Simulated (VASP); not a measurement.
Wanted: the native input for a VASP 6.6.1 run.

```
Task                   : single point
Functional             : PBEsol
Potentials or basis    : VASP PAW PBE potentials, release 64 (Be, H)
Cutoff                 : 520 eV
k mesh                 : 2 × 3 × 2
Occupations            : fermi-dirac, width 0.1 eV
Spin                   : no spin polarisation
Dipole correction      : no
Further INCAR settings : ALGO = Normal; EDIFF = 1e-06; NBANDS = 30
```

The structure of Be16H (a cell with a defect) lies in POSCAR:

```
Be16H
1.0
   -2.2900000000     -3.9663960000      0.0000000000
    3.4350000000     -1.9831980000      0.0000000000
    0.0000000000      0.0000000000      7.1768600000
Be H
16 1
Direct
    0.7438957085      0.6048387693     -0.0163720624
    0.4989216592      0.4665591265      0.2229108552
    0.7426448551      0.6012392193      0.5156990662
    0.4892933586      0.4498636947      0.7447546699
    0.4884877206      0.0948287861     -0.0339006195
    0.2547638234      0.9650099434      0.2198036467
    0.4682874636      0.1277666060      0.4803632786
    0.2234012144      0.9654115811      0.7138358558
    0.2212827881      0.6333733871     -0.0216529234
   -0.0425897980      0.4636592031      0.2212806158
    0.2634061584      0.6369141493      0.4833450841
    0.0022445953      0.4278428307      0.7570023659
   -0.0183768550      0.1437021840      0.0056710038
    0.7449144667      0.9572792223      0.2272442266
    0.0016670886      0.1681565161      0.4831360790
    0.7943825081      0.9341298234      0.7653625680
   -0.2357133369      0.9724356502      0.4504755562
```

The input as run:

INCAR

```
SYSTEM = Be16H
  ALGO = Normal
  EDIFF = 1E-6
  ENCUT = 520
  GGA = PS
  GGA_COMPAT = .False.
  ISIF = 2
  ISMEAR = -1
  LASPH = .True.
  LCHARG = .True.
  LELF = .True.
  LREAL = .False.
  LVHAR = .True.
  LWAVE = .False.
  NBANDS = 30
  NELM = 120
  PREC = Accurate
  SIGMA = 0.1
```

KPOINTS

```
k-points
0
Gamma
  2 3 2
  0 0 0
```

Potentials or basis: VASP PAW PBE potentials, release 64 (Be, H).

Run with:

```bash
$ cat potpaw_PBE.64/Be/POTCAR potpaw_PBE.64/H/POTCAR > POTCAR
$ mpirun -np 1 vasp_std > vasp.out
```

Results of the run:

The pressure is 4.0 GPa. The largest force is 1.843 eV/Å. The band gap on the k mesh is zero (an odd number of electrons rules out a gap without spin polarisation).

Caveat: the k points lie up to 0.69 Å⁻¹ apart, too coarse for converged energies and pressures of a metal; the PAW data sets were made with another functional, which shifts forces and pressure a little.

It took 34 s on 1 thread of Intel Xeon 8481C, with other jobs on the host, peak memory 0.23 GiB.
